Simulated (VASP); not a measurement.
# SnO2 (P4_2/mnm) in VASP: a series of runs

Runs on SnO2. Level: PBE. Tasks: single point, relaxation of cell and atoms.

Program: VASP 6.6.1. These are calculated values, not measurements. Logs are shortened: lines on timing, memory, paths and dates and some standing lists are left out, and cuts for length are marked.

## (1) The cell of the first run

Symmetry: P4_2/mnm, No. 136, tetragonal system. The conventional cell has a = 4.852 Å, b = 4.852 Å, c = 3.253 Å, α = 90.00°, β = 90.00°, γ = 90.00°. Sn (site symmetry mmm) has 6 O at 2.10 Å within 2.8 Å. O (site symmetry m2m) has 3 Sn at 2.10 Å and 1 O at 2.65 Å within 2.8 Å.

## (2) Single point, PBE

Contents of INCAR:

```
PREC = Accurate ; ENCUT = 600
EDIFF = 1E-6 ; ISMEAR = -1
SIGMA = 0.02 ; LREAL = False
LASPH = True ; NELM = 120
ALGO = Normal ; ISIF = 2
LWAVE = False ; LCHARG = False
GGA = PE ; NBANDS = 35
GGA_COMPAT = False
```

Contents of KPOINTS:

```
regular mesh
0
Gamma
  3 3 5
```

Contents of POSCAR:

```
SnO2
1.0
    4.8515712987      0.0000000000      0.0000000000
    0.0000000000      4.8515712987      0.0000000000
    0.0000000000      0.0000000000      3.2529669469
Sn O
2 4
Direct
    0.0000000000      0.0000000000      0.0000000000
    0.5000000000      0.5000000000      0.5000000000
    0.3065865594      0.3065865594      0.0000000000
    0.1934134406      0.8065865594      0.5000000000
    0.6934134406      0.6934134406      0.0000000000
    0.8065865594      0.1934134406      0.5000000000
```

Potentials or basis: VASP PAW PBE potentials, release 64 (Sn_d, O).

Started as:

```bash
$ cat potpaw_PBE.64/Sn_d/POTCAR potpaw_PBE.64/O/POTCAR > POTCAR
$ mpirun -np 1 vasp_std > vasp.out
```

OUTCAR:

```text
PREC = Accurate
   ENCUT = 600
   EDIFF = 1E-6
   ISMEAR = -1
   LREAL = False
   LASPH = True
   NELM = 120
   ISIF = 2
   GGA = PE

 ion  position               nearest neighbor table
   1  0.000  0.000  0.000-   4 2.10   6 2.10   4 2.10   6 2.10   5 2.10   3 2.10
   2  0.500  0.500  0.500-   3 2.10   5 2.10   3 2.10   5 2.10   4 2.10   6 2.10
   3  0.307  0.307  0.000-   2 2.10   2 2.10   1 2.10
   4  0.193  0.807  0.500-   1 2.10   1 2.10   2 2.10
   5  0.693  0.693  0.000-   2 2.10   2 2.10   1 2.10
   6  0.807  0.193  0.500-   1 2.10   1 2.10   2 2.10

  LATTYP: Found a simple tetragonal cell.
 ALAT       =     4.8515712987
 C/A-ratio  =     0.6704976072

  Lattice vectors:

 A1 = (   4.8515712987,   0.0000000000,   0.0000000000)
 A2 = (   0.0000000000,   4.8515712987,   0.0000000000)
 A3 = (   0.0000000000,   0.0000000000,   3.2529669469)

Analysis of symmetry for initial positions (statically):
=====================================================================
 Subroutine PRICEL returns:
 Original cell was already a primitive cell.

 Routine SETGRP: Setting up the symmetry group for a
 simple tetragonal supercell.

 Subroutine GETGRP returns: Found 16 space group operations
 (whereof  8 operations were pure point group operations)
 out of a pool of 16 trial point group operations.

The static configuration has the point symmetry D_2h.
 The point group associated with its full space group is D_4h.

Analysis of symmetry for dynamics (positions and initial velocities):
=====================================================================
 Subroutine PRICEL returns:
 Original cell was already a primitive cell.

 Routine SETGRP: Setting up the symmetry group for a
 simple tetragonal supercell.

 Subroutine GETGRP returns: Found 16 space group operations
 (whereof  8 operations were pure point group operations)
 out of a pool of 16 trial point group operations.

The dynamic configuration has the point symmetry D_2h.
 The point group associated with its full space group is D_4h.

 Subroutine INISYM returns: Found 16 space group operations
 (whereof  8 operations are pure point group operations),
 and found     1 'primitive' translations

----------------------------------------------------------------------------------------

                                     Primitive cell

  volume of cell :      76.5675

  direct lattice vectors                    reciprocal lattice vectors
     4.851571299  0.000000000  0.000000000     0.206118789  0.000000000  0.000000000
     0.000000000  4.851571299  0.000000000     0.000000000  0.206118789  0.000000000
     0.000000000  0.000000000  3.252966947     0.000000000  0.000000000  0.307411670

  length of vectors
     4.851571299  4.851571299  3.252966947     0.206118789  0.206118789  0.307411670

  position of ions in fractional coordinates (direct lattice)
     0.000000000  0.000000000  0.000000000
     0.500000000  0.500000000  0.500000000
     0.306586559  0.306586559  0.000000000
     0.193413441  0.806586559  0.500000000
     0.693413441  0.693413441  0.000000000
     0.806586559  0.193413441  0.500000000

  ion indices of the primitive-cell ions
   primitive index   ion index
                 1           1
                 2           2
                 3           3
                 4           4
                 5           5
                 6           6

----------------------------------------------------------------------------------------

 KPOINTS: regular mesh

Automatic generation of k-mesh.
 Grid dimensions read from file:
 generate k-points for:    3    3    5

 Generating k-lattice:

  Cartesian coordinates                     Fractional coordinates (reciprocal lattice)
     0.068706263  0.000000000  0.000000000     0.333333333  0.000000000  0.000000000
     0.000000000  0.068706263  0.000000000     0.000000000  0.333333333  0.000000000
     0.000000000  0.000000000  0.061482334     0.000000000  0.000000000  0.200000000

  Length of vectors
     0.068706263  0.068706263  0.061482334

  Shift w.r.t. Gamma in fractional coordinates (k-lattice)
     0.000000000  0.000000000  0.000000000

 Subroutine IBZKPT returns following result:
 ===========================================

 Found      9 irreducible k-points:

 Following reciprocal coordinates:
            Coordinates               Weight
  0.000000  0.000000  0.000000      1.000000
  0.333333  0.000000  0.000000      4.000000
  0.333333  0.333333  0.000000      4.000000
  0.000000  0.000000  0.200000      2.000000
  0.333333  0.000000  0.200000      8.000000
  0.333333  0.333333  0.200000      8.000000
  0.000000  0.000000  0.400000      2.000000
  0.333333  0.000000  0.400000      8.000000
  0.333333  0.333333  0.400000      8.000000
   k-points           NKPTS =      9   k-points in BZ     NKDIM =      9   number of bands    NBANDS=     35
   number of dos      NEDOS =    301   number of ions     NIONS =      6
   total plane-waves  NPLWV =  44800
   dimension x,y,z NGX =    40 NGY =   40 NGZ =   28
   dimension x,y,z NGXF=    80 NGYF=   80 NGZF=   56
   ions per type =               2   4
   NGX,Y,Z   is equivalent  to a cutoff of  13.71, 13.71, 14.31 a.u.
   NGXF,Y,Z  is equivalent  to a cutoff of  27.41, 27.41, 28.62 a.u.
 SYSTEM =  unknown system
   PREC   = accura    normal or accurate (medium, high low for compatibility)
   ISTART =      0    job   : 0-new  1-cont  2-samecut
   ICHARG =      2    charge: 1-file 2-atom 10-const
   ISPIN  =      1    spin polarized calculation?
   LNONCOLLINEAR =      F non collinear calculations
   LSORBIT =      F    spin-orbit coupling
   LASPH  =      T    aspherical Exc in radial PAW
   ENCUT  =  600.0 eV  44.10 Ry    6.64 a.u.   9.69  9.69  6.50*2*pi/ulx,y,z
   NELM   =    120;   NELMIN=  2; NELMDL= -5     # of ELM steps
   EDIFF  = 0.1E-05   stopping-criterion for ELM
   LREAL  =      F    real-space projection
   EDIFFG = 0.1E-04   stopping-criterion for IOM
   NSW    =      0    number of steps for IOM
   IBRION =     -1    ionic relax: 0-MD 1-quasi-New 2-CG
   NFREE  =      0    steps in history (QN), initial steepest desc. (CG)
   ISIF   =      2    stress and relaxation
   ISYM   =      2    0-nonsym 1-usesym 2-fastsym
   POTIM  = 0.5000    time-step for ionic-motion
   TEBEG  =    0.0;   TEEND  =   0.0 temperature during run
   PSTRESS=    0.0 pullay stress
   NELECT =      52.0000    total number of electrons
   NUPDOWN=      -1.0000    fix difference up-down
   EMIN   =  10.00;   EMAX   =-10.00  energy-range for DOS
   EFERMI =   0.00;   METHOD = LEGACY
   ISMEAR =    -1;   SIGMA  =   0.02  broadening in eV -4-tet -1-fermi 0-gaus
   EFERMI_NEDOS =   21; number of points for ismear=-14 and -15
   IALGO  =     38    algorithm
   IMIX   =      4    mixing-type and parameters
     AMIX     =   0.40;   BMIX     =  1.00
     AMIX_MAG =   1.60;   BMIX_MAG =  1.00
  volume/ion in A,a.u.               =      12.76        86.12
  Fermi-wavevector in a.u.,A,eV,Ry     =   1.439001  2.719318 28.173911  2.070724
  Thomas-Fermi vector in A             =   2.557905
   LORBIT       =      0    0 simple, 1 ext, 2 COOP (PROOUT), +10 PAW based schemes
   GGA     = PE    functional components
   LHFCALC =     F    Hartree Fock is set to
   AEXX    =    0.0000 exact exchange contribution
   IVDW    =     0    specifies the selected vdW correction
   LEPSILON=     F    determine dielectric tensor
   LRPA    =     F    only Hartree local field effects (RPA)
 non-spin polarized calculation
  energy-cutoff  :      600.00
  volume of cell :       76.57
 maximum number of plane-waves:      2573
 NGX is ok and might be reduce to    40

 number of electron      51.9999997 magnetization

 Free energy of the ion-electron system (eV)
  ---------------------------------------------------
  ext. energy  EPLUGINS =         0.00000000
  ---------------------------------------------------
  free energy    TOTEN  =       -37.30792939 eV

  energy without entropy =      -37.30792932  energy(sigma->0) =      -37.30792936

 E-fermi :   5.6271     XC(G=0): -10.8994

 val. band max:        5.3705825250   @ k =   0.0000   0.0000   0.0000
 cond. band min:       5.8835335452   @ k =   0.0000   0.0000   0.0000
 fundamental gap:      0.5129510202
 Fermi energy:         5.6270591457

 k-point     1 :       0.0000    0.0000    0.0000
  band No.  band energies     occupation
      1     -15.6538      2.00000
      2     -15.0232      2.00000
      3     -14.8477      2.00000
      4     -14.8192      2.00000
      5     -14.8192      2.00000
      6     -14.7580      2.00000
[... 27 lines left out ...]
     34      16.6801      0.00000
     35      17.5021      0.00000

 k-point     2 :       0.3333    0.0000    0.0000
  band No.  band energies     occupation
      1     -15.5147      2.00000
      2     -15.1881      2.00000
      3     -14.8437      2.00000
      4     -14.8200      2.00000
      5     -14.8149      2.00000
      6     -14.8148      2.00000
[... 27 lines left out ...]
     34      17.2251      0.00000
     35      17.5218      0.00000

 k-point     3 :       0.3333    0.3333    0.0000
  band No.  band energies     occupation
      1     -15.4720      2.00000
      2     -15.3132      2.00000
      3     -14.8345      2.00000
      4     -14.8240      2.00000
      5     -14.8205      2.00000
      6     -14.8156      2.00000
[... 27 lines left out ...]
     34      17.2171      0.00000
     35      17.5346      0.00000

 k-point     4 :       0.0000    0.0000    0.2000
  band No.  band energies     occupation
      1     -15.5031      2.00000
      2     -15.0699      2.00000
      3     -15.0699      2.00000
      4     -14.8883      2.00000
      5     -14.7915      2.00000
      6     -14.7717      2.00000
[... 27 lines left out ...]
     34      16.8983      0.00000
     35      16.9133      0.00000

 k-point     5 :       0.3333    0.0000    0.2000
  band No.  band energies     occupation
      1     -15.4280      2.00000
      2     -15.2326      2.00000
      3     -15.0140      2.00000
      4     -14.9100      2.00000
      5     -14.7819      2.00000
      6     -14.7644      2.00000
[... 27 lines left out ...]
     34      17.2669      0.00000
     35      17.4253      0.00000

 k-point     6 :       0.3333    0.3333    0.2000
  band No.  band energies     occupation
      1     -15.3678      2.00000
      2     -15.2420      2.00000
      3     -15.0741      2.00000
      4     -14.9785      2.00000
      5     -14.7823      2.00000
      6     -14.7688      2.00000
[... 27 lines left out ...]
     34      17.0615      0.00000
     35      17.6088      0.00000

 k-point     7 :       0.0000    0.0000    0.4000
  band No.  band energies     occupation
      1     -15.3997      2.00000
      2     -15.3997      2.00000
      3     -15.1884      2.00000
      4     -14.9382      2.00000
      5     -14.7047      2.00000
      6     -14.7047      2.00000
[... 27 lines left out ...]
     34      16.0446      0.00000
     35      17.5925      0.00000

 k-point     8 :       0.3333    0.0000    0.4000
  band No.  band energies     occupation
      1     -15.5347      2.00000
      2     -15.5171      2.00000
      3     -14.9535      2.00000
      4     -14.8415      2.00000
      5     -14.7165      2.00000
      6     -14.7086      2.00000
[... 27 lines left out ...]
     34      16.8123      0.00000
     35      17.5305      0.00000

 k-point     9 :       0.3333    0.3333    0.4000
  band No.  band energies     occupation
      1     -15.5283      2.00000
      2     -15.4064      2.00000
      3     -15.0888      2.00000
      4     -14.8992      2.00000
      5     -14.7127      2.00000
      6     -14.7099      2.00000
[... 27 lines left out ...]
     34      16.5887      0.00000
     35      17.5667      0.00000

------------------------ aborting loop because EDIFF is reached ----------------------------------------

  FORCE on cell =-STRESS in cart. coord.  units (eV):
  Direction    XX          YY          ZZ          XY          YZ          ZX
  --------------------------------------------------------------------------------------
  -------------------------------------------------------------------------------------
  Total       -0.9788947     -0.9788947     -1.2296743     -0.0000000      0.0000000      0.0000000
  in kB      -20.4834011    -20.4834011    -25.7309710     -0.0000000      0.0000000      0.0000000
  external PRESSURE =     -22.2325910 kB  Pullay stress =       0.0000000 kB

 VOLUME and BASIS-vectors are now :
 -----------------------------------------------------------------------------
  energy-cutoff  :      600.00
  volume of cell :       76.57
      direct lattice vectors                 reciprocal lattice vectors
     4.851571299  0.000000000  0.000000000     0.206118789  0.000000000  0.000000000
     0.000000000  4.851571299  0.000000000     0.000000000  0.206118789  0.000000000
     0.000000000  0.000000000  3.252966947     0.000000000  0.000000000  0.307411670

 POSITION                                       TOTAL-FORCE (eV/Angst)
 -----------------------------------------------------------------------------------
      0.00000      0.00000      0.00000        -0.000000      0.000000      0.000000
      2.42579      2.42579      1.62648        -0.000000      0.000000      0.000000
      1.48743      1.48743      0.00000         0.024711      0.024711      0.000000
      0.93836      3.91321      1.62648        -0.024711      0.024711      0.000000
      3.36414      3.36414      0.00000        -0.024711     -0.024711      0.000000
      3.91321      0.93836      1.62648         0.024711     -0.024711      0.000000
 -----------------------------------------------------------------------------------
    total drift:                                0.000000     -0.000000     -0.000000

  FREE ENERGIE OF THE ION-ELECTRON SYSTEM (eV)
  ---------------------------------------------------
  free  energy   TOTEN  =       -37.3079293901 eV

  energy  without entropy=      -37.3079293239  energy(sigma->0) =      -37.30792936
```

Run time: 37 s. Hardware: 1 thread of Intel Xeon 8481C, shared host; peak memory 0.2 GiB.

What came out:

* Free energy: -37.3079 eV
* Pressure: -2.2 GPa
* Largest force: 0.035 eV/Å
* Band gap on the k mesh: 0.51 eV

Forces in eV/Å, atoms in the order of the input:
```
Sn   0.000  0.000  0.000
Sn   0.000  0.000  0.000
O    0.025  0.025  0.000
O   -0.025  0.025  0.000
O   -0.025 -0.025  0.000
O    0.025 -0.025  0.000
```

Stress tensor (GPa, compression positive):
```
-2.05  0.00  0.00
 0.00 -2.05  0.00
 0.00  0.00 -2.57
```

Caveat: the k points lie up to 0.43 Å⁻¹ apart; semilocal functionals underestimate gaps, and a narrow one can read as zero; spin-orbit coupling is left out, which moves the levels of the heavy elements.

## (3) Relaxation of cell and atoms, PBE

This run uses another cell than the first one, of 11.91 Å³/atom.

Contents of INCAR:

```
  PREC = Accurate
  ENCUT = 600
  EDIFF = 1E-7
  ISMEAR = -1
  SIGMA = 0.02
  LREAL = False
  LASPH = True
  NELM = 120
  ALGO = Normal
  ISIF = 3
  LWAVE = False
  LCHARG = False
  GGA = PE
  IBRION = 2
  NSW = 80
  EDIFFG = -0.02
  GGA_COMPAT = False
  NELMIN = 4
```

KPOINTS is that of step 2.

Contents of POSCAR:

```
SnO2
1.0
    4.7900000000      0.0000000000      0.0000000000
    0.0000000000      4.7900000000      0.0000000000
    0.0000000000      0.0000000000      3.1135000000
Sn O
2 4
Direct
    0.0000000000      0.0000000000      0.0000000000
    0.5000000000      0.5000000000      0.5000000000
    0.3050000000      0.3050000000      0.0000000000
    0.1950000000      0.8050000000      0.5000000000
    0.6950000000      0.6950000000      0.0000000000
    0.8050000000      0.1950000000      0.5000000000
```

Potentials or basis: VASP PAW PBE potentials, release 64 (Sn_d, O).

Started as:

```bash
$ cat potpaw_PBE.64/Sn_d/POTCAR potpaw_PBE.64/O/POTCAR > POTCAR
$ mpirun -np 1 vasp_std > vasp.out
```

It took 2.1 min on 1 thread of Intel Xeon 8481C, shared host; peak memory 0.22 GiB.

Results (log left out):

* Free energy: -37.3035 eV
* Relaxed volume: 12.61 Å³/atom
* Relaxed cell: a = 4.831 Å, b = 4.831 Å, c = 3.241 Å, α = 90.00°, β = 90.00°, γ = 90.00°
* Space group after relaxing (to 0.1 Å): P4_2/mnm (No. 136)
* Energy gained by relaxing: 34.4 meV/atom
* Ionic steps: 7
* Pressure after relaxing: -0.1 GPa
* Largest force after relaxing: 0.004 eV/Å
* Band gap on the k mesh: 0.64 eV

Forces on the atoms (eV/Å):
```
Sn   0.000  0.000  0.000
Sn   0.000  0.000  0.000
O   -0.003 -0.003  0.000
O    0.003 -0.003  0.000
O    0.003  0.003  0.000
O   -0.003  0.003  0.000
```

Step by step:
```csv
step,energy change (eV),largest force (eV/Å),pressure (GPa),volume (Å³)
1,0.0000,0.1234,12.91,71.44
2,0.0589,0.4531,-11.30,81.78
3,-0.1934,0.2459,-0.52,75.91
4,-0.1934,0.2404,-0.30,75.82
5,-0.2051,0.0536,-0.10,75.71
6,-0.2063,0.0284,-0.02,75.67
7,-0.2065,0.0036,-0.08,75.65
```

Final structure:
```cif
data_structure
_symmetry_space_group_name_H-M 'P 1'
_symmetry_Int_Tables_number 1
_cell_length_a 4.8313
_cell_length_b 4.8313
_cell_length_c 3.2412
_cell_angle_alpha 90.000
_cell_angle_beta 90.000
_cell_angle_gamma 90.000
_cell_volume 75.65
loop_
_atom_site_label
_atom_site_type_symbol
_atom_site_fract_x
_atom_site_fract_y
_atom_site_fract_z
_atom_site_occupancy
Sn1 Sn 0.00000 0.00000 0.00000 1
Sn2 Sn 0.50000 0.50000 0.50000 1
O1 O 0.30657 0.30657 0.00000 1
O2 O 0.19343 0.80657 0.50000 1
O3 O 0.69343 0.69343 0.00000 1
O4 O 0.80657 0.19343 0.50000 1
```

Levels at points of the mesh, in eV from the valence-band top:
```
           k point  band 22  band 23  band 24  band 25  band 26  band 27  band 28  band 29  band 30  band 31
(0.00, 0.00, 0.00)    -1.26    -1.26    -0.74    -0.74     0.00     0.64     5.66     6.04     6.04    10.09
```

Caveat: the k points lie up to 0.43 Å⁻¹ apart in the final cell; semilocal functionals underestimate gaps, and a narrow one can read as zero; spin-orbit coupling is left out, which moves the levels of the heavy elements.

(Part 1 of 2 ends here.)
